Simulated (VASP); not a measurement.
# MoW3 in VASP: further runs, part 2 of 2

VASP 6.6.1.

## 6. Single point, PBE

INCAR reads:

```
SYSTEM = MoW3
PREC = Accurate
ENCUT = 500
EDIFF = 1E-6
ISMEAR = 0
SIGMA = 0.2
LREAL = .False.
LASPH = .True.
NELM = 120
ALGO = Normal
ISIF = 2
LWAVE = .False.
LCHARG = .False.
GGA = PE
NBANDS = 36
GGA_COMPAT = .False.
```

KPOINTS reads:

```
Automatic mesh
0
Gamma
  5 5 5
  0 0 0
```

POSCAR reads:

```
MoW3
1.0
    0.0000000000      3.1775607250      3.1775607250
    3.1775607250      0.0000000000      3.1775607250
    3.1775607250      3.1775607250      0.0000000000
Mo W
1 3
Direct
    0.0000000000      0.0000000000      0.0000000000
    0.7500000000      0.7500000000      0.7500000000
    0.5000000000      0.5000000000      0.5000000000
    0.2500000000      0.2500000000      0.2500000000
```

Potentials or basis: VASP PAW PBE potentials, release 64 (Mo_sv, W_sv).

Command:

```bash
$ cat potpaw_PBE.64/Mo_sv/POTCAR potpaw_PBE.64/W_sv/POTCAR > POTCAR
$ mpirun -np 1 vasp_std > vasp.out
```

OUTCAR:

```text
SYSTEM = MoW3
   PREC = Accurate
   ENCUT = 500
   EDIFF = 1E-6
   ISMEAR = 0
   LREAL = .False.
   LASPH = .True.
   NELM = 120
   ISIF = 2
   GGA = PE

 ion  position               nearest neighbor table
   1  0.000  0.000  0.000-   2 2.75   2 2.75   2 2.75   2 2.75   4 2.75   4 2.75   4 2.75   4 2.75
                             3 3.18   3 3.18   3 3.18   3 3.18   3 3.18   3 3.18
   2  0.750  0.750  0.750-   3 2.75   3 2.75   3 2.75   1 2.75   3 2.75   1 2.75   1 2.75   1 2.75
                             4 3.18   4 3.18   4 3.18   4 3.18   4 3.18   4 3.18
   3  0.500  0.500  0.500-   4 2.75   4 2.75   4 2.75   2 2.75   4 2.75   2 2.75   2 2.75   2 2.75
                             1 3.18   1 3.18   1 3.18   1 3.18   1 3.18   1 3.18
   4  0.250  0.250  0.250-   1 2.75   1 2.75   1 2.75   1 2.75   3 2.75   3 2.75   3 2.75   3 2.75
                             2 3.18   2 3.18   2 3.18   2 3.18   2 3.18   2 3.18

  LATTYP: Found a face centered cubic cell.
 ALAT       =     6.3551214500

  Lattice vectors:

 A1 = (   0.0000000000,   3.1775607250,   3.1775607250)
 A2 = (   3.1775607250,   0.0000000000,   3.1775607250)
 A3 = (   3.1775607250,   3.1775607250,   0.0000000000)

Analysis of symmetry for initial positions (statically):
=====================================================================
 Subroutine PRICEL returns:
 Original cell was already a primitive cell.

 Routine SETGRP: Setting up the symmetry group for a
 face centered cubic supercell.

 Subroutine GETGRP returns: Found 48 space group operations
 (whereof 48 operations were pure point group operations)
 out of a pool of 48 trial point group operations.

The static configuration has the point symmetry O_h .

Analysis of symmetry for dynamics (positions and initial velocities):
=====================================================================
 Subroutine PRICEL returns:
 Original cell was already a primitive cell.

 Routine SETGRP: Setting up the symmetry group for a
 face centered cubic supercell.

 Subroutine GETGRP returns: Found 48 space group operations
 (whereof 48 operations were pure point group operations)
 out of a pool of 48 trial point group operations.
[... 112 lines left out ...]
  Fermi-wavevector in a.u.,A,eV,Ry     =   1.564469  2.956418 33.301123  2.447563
  Thomas-Fermi vector in A             =   2.667088
   LORBIT       =      0    0 simple, 1 ext, 2 COOP (PROOUT), +10 PAW based schemes
   GGA     = PE    functional components
   LHFCALC =     F    Hartree Fock is set to
   AEXX    =    0.0000 exact exchange contribution
   IVDW    =     0    specifies the selected vdW correction
   LEPSILON=     F    determine dielectric tensor
   LRPA    =     F    only Hartree local field effects (RPA)
 non-spin polarized calculation
 Gauss-broadening in eV      SIGMA  =   0.20
  energy-cutoff  :      500.00
  volume of cell :       64.17
 maximum number of plane-waves:      1642
 NGX is ok and might be reduce to    36
   NGX = 17   NGY = 17   NGZ = 17

 number of electron      56.0000007 magnetization

 Free energy of the ion-electron system (eV)
  ---------------------------------------------------
  ext. energy  EPLUGINS =         0.00000000
  ---------------------------------------------------
  free energy    TOTEN  =       -49.85454490 eV

  energy without entropy =      -49.81544735  energy(sigma->0) =      -49.83499613

 E-fermi :  11.5834     XC(G=0): -13.4927

 val. band max:       11.5480467709   @ k =  -0.4000   0.4000   0.0000
 cond. band min:      11.6648337392   @ k =   0.4000   0.4000   0.0000
 fundamental gap:      0.1167869683
 Fermi energy:        11.5834481413

 k-point     1 :       0.0000    0.0000    0.0000
  band No.  band energies     occupation
      1     -62.6734      2.00000
      2     -62.6177      2.00000
      3     -62.4417      2.00000
      4     -49.5646      2.00000
      5     -27.0467      2.00000
      6     -27.0467      2.00000
[... 379 lines left out ...]
     35      14.6921      0.00000
     36      14.8279      0.00000

------------------------ aborting loop because EDIFF is reached ----------------------------------------

  FORCE on cell =-STRESS in cart. coord.  units (eV):
  Direction    XX          YY          ZZ          XY          YZ          ZX
  --------------------------------------------------------------------------------------
  -------------------------------------------------------------------------------------
  Total        0.1824133      0.1824133      0.1824133      0.0000000      0.0000000      0.0000000
  in kB        4.5546562      4.5546562      4.5546562      0.0000000      0.0000000      0.0000000
  external PRESSURE =       4.5546562 kB  Pullay stress =       0.0000000 kB

 VOLUME and BASIS-vectors are now :
 -----------------------------------------------------------------------------
  energy-cutoff  :      500.00
  volume of cell :       64.17
      direct lattice vectors                 reciprocal lattice vectors
     0.000000000  3.177560725  3.177560725    -0.157353405  0.157353405  0.157353405
     3.177560725  0.000000000  3.177560725     0.157353405 -0.157353405  0.157353405
     3.177560725  3.177560725  0.000000000     0.157353405  0.157353405 -0.157353405

 POSITION                                       TOTAL-FORCE (eV/Angst)
 -----------------------------------------------------------------------------------
      0.00000      0.00000      0.00000        -0.000000      0.000000     -0.000000
      4.76634      4.76634      4.76634         0.000000      0.000000     -0.000000
      3.17756      3.17756      3.17756        -0.000000      0.000000     -0.000000
      1.58878      1.58878      1.58878        -0.000000     -0.000000      0.000000
 -----------------------------------------------------------------------------------
    total drift:                                0.000000      0.000000      0.000000

  FREE ENERGIE OF THE ION-ELECTRON SYSTEM (eV)
  ---------------------------------------------------
  free  energy   TOTEN  =       -49.8545449038 eV

  energy  without entropy=      -49.8154473543  energy(sigma->0) =      -49.83499613
```

OSZICAR:

```text
N       E                     dE             d eps       ncg     rms          rms(c)
DAV:   1     0.716495428132E+03    0.71650E+03   -0.31301E+04   720   0.176E+03
DAV:   2    -0.139885783391E+02   -0.73048E+03   -0.71525E+03   748   0.569E+02
DAV:   3    -0.514717648274E+02   -0.37483E+02   -0.36410E+02   860   0.125E+02
DAV:   4    -0.524030938822E+02   -0.93133E+00   -0.91587E+00   872   0.179E+01
DAV:   5    -0.524170430319E+02   -0.13949E-01   -0.13882E-01   844   0.225E+00    0.379E+01
DAV:   6    -0.503427636326E+02    0.20743E+01   -0.36114E+00   844   0.135E+01    0.141E+01
DAV:   7    -0.499350604431E+02    0.40770E+00   -0.18432E+00   864   0.883E+00    0.195E+00
DAV:   8    -0.498678595682E+02    0.67201E-01   -0.37924E-01   880   0.304E+00    0.122E+00
DAV:   9    -0.498580093379E+02    0.98502E-02   -0.47427E-02   844   0.157E+00    0.617E-01
DAV:  10    -0.498545490901E+02    0.34602E-02   -0.13529E-02   844   0.102E+00    0.208E-01
DAV:  11    -0.498545581306E+02   -0.90405E-05   -0.82211E-04   936   0.233E-01    0.763E-02
DAV:  12    -0.498545443667E+02    0.13764E-04   -0.87594E-05   868   0.714E-02    0.148E-02
DAV:  13    -0.498545449038E+02   -0.53705E-06   -0.64623E-06   816   0.245E-02
   1 F= -.49854545E+02 E0= -.49834996E+02  d E =-.390975E-01
```

It took 34 s on 1 thread of Intel Xeon 8481C, shared host; peak memory 0.21 GiB.

Results:

* Free energy: -49.8545 eV
* Pressure: 0.5 GPa
* Band gap on the k mesh: zero (bands 28 and 29 overlap by 0.40 eV)

Levels at points of the mesh, in eV from the Fermi level:
| k point | band 24 | band 25 | band 26 | band 27 | band 28 | band 29 | band 30 | band 31 | band 32 | band 33 |
| --- | --- | --- | --- | --- | --- | --- | --- | --- | --- | --- |
| (0.00, 0.00, 0.00) | -2.88 | -2.88 | -1.32 | -1.32 | -1.32 | 1.86 | 1.86 | 2.85 | 2.85 | 3.15 |

Caveat: spin-orbit coupling is left out, which moves the levels of the heavy elements.

## 7. Overview

```tsv
cell	k mesh	smearing	gap on the mesh (eV)	pressure (GPa)
a = 4.493 Å, angles 60.0°, 4 atoms	5 × 5 × 5	gaussian 0.2 eV	none	0.5
a = 4.639 Å, angles 60.0°, 4 atoms	10 × 10 × 10	gaussian 0.1 eV	none	-22.6
a = 4.539 Å, angles 60.0°, 4 atoms	10 × 10 × 10	gaussian 0.1 eV	none	-7.8
a = 4.494 Å, angles 60.0°, 4 atoms	5 × 5 × 5	gaussian 0.2 eV	none	0.5
```

Alike in all rows: task single point; level PBE; potentials or basis VASP PAW PBE potentials, release 64 (Mo_sv, W_sv); no spin polarisation; cutoff (eV) 500.

Caveats: spin-orbit coupling is left out, which moves the levels of the heavy elements; the cell stands under tension (at least some runs).

Absolute energies hang on the potentials; compare differences alone.

The gap in the log of VASP goes by the Fermi energy; the results here count the filled bands.